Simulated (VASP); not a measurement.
Wanted: the native input for a VASP 6.6.1 run.

```
Task                   : single point
Functional             : PBE
Potentials or basis    : VASP PAW PBE potentials, release 64 (In_d, Cu, O)
Cutoff                 : 520 eV
k mesh                 : 6 × 6 × 6
Occupations            : gaussian, width 0.1 eV
Spin                   : collinear spin
Starting moments       : [0.0, 0.0, 1.0, 0.0, 0.0, 0.0, 0.0] μB
Dipole correction      : no
Further INCAR settings : ALGO = Normal; EDIFF = 1e-06; NBANDS = 44
```

The structure of In2CuO4 lies in POSCAR:

```
In2CuO4
1.0
   -1.9189183217      1.9189183217      5.6840246121
    1.9189183217     -1.9189183217      5.6840246121
    1.9189183217      1.9189183217     -5.6840246121
In Cu O
2 1 4
Direct
    0.3461882891      0.3461882891      0.0000000000
    0.6538117109      0.6538117109      0.0000000000
    0.0000000000      0.0000000000      0.0000000000
    0.5000000000      0.0000000000      0.5000000000
    0.0000000000      0.5000000000      0.5000000000
    0.7500000000      0.2500000000      0.5000000000
    0.2500000000      0.7500000000      0.5000000000
```

One way to write it, as run:

INCAR

```
SYSTEM = In2CuO4
  ALGO = Normal
  EDIFF = 1E-6
  ENCUT = 520
  GGA = PE
  ISIF = 2
  ISMEAR = 0
  ISPIN = 2
  LASPH = .True.
  LCHARG = .True.
  LELF = .True.
  LMAXMIX = 4
  LORBIT = 11
  LREAL = .False.
  LVHAR = .True.
  LWAVE = .False.
  MAGMOM = 0 0 1 0 0 0 0
  NBANDS = 44
  NELM = 150
  PREC = Accurate
  SIGMA = 0.1
```

KPOINTS

```
k-points
0
Gamma
  6 6 6
  0 0 0
```

Potentials or basis: VASP PAW PBE potentials, release 64 (In_d, Cu, O).

Command:

```sh
$ cat potpaw_PBE.64/In_d/POTCAR potpaw_PBE.64/Cu/POTCAR potpaw_PBE.64/O/POTCAR > POTCAR
$ mpirun -np 1 vasp_std > vasp.out
```

It gave:

| Item | Value |
| --- | --- |
| Pressure | 0.5 GPa |
| Largest force | 0.025 eV/Å |
| Net moment | 0.14 μB per cell |
| Site moments | In -0.00; Cu +0.09; O +0.02, -0.00 (each value once) μB |
| Valence electrons inside the program's atomic spheres | In 11.17; Cu 9.95; O 4.95, 5.00 (each value once) |

It took 9.8 min on 1 thread of Intel Xeon 8481C (shared host), peak memory 0.51 GiB.
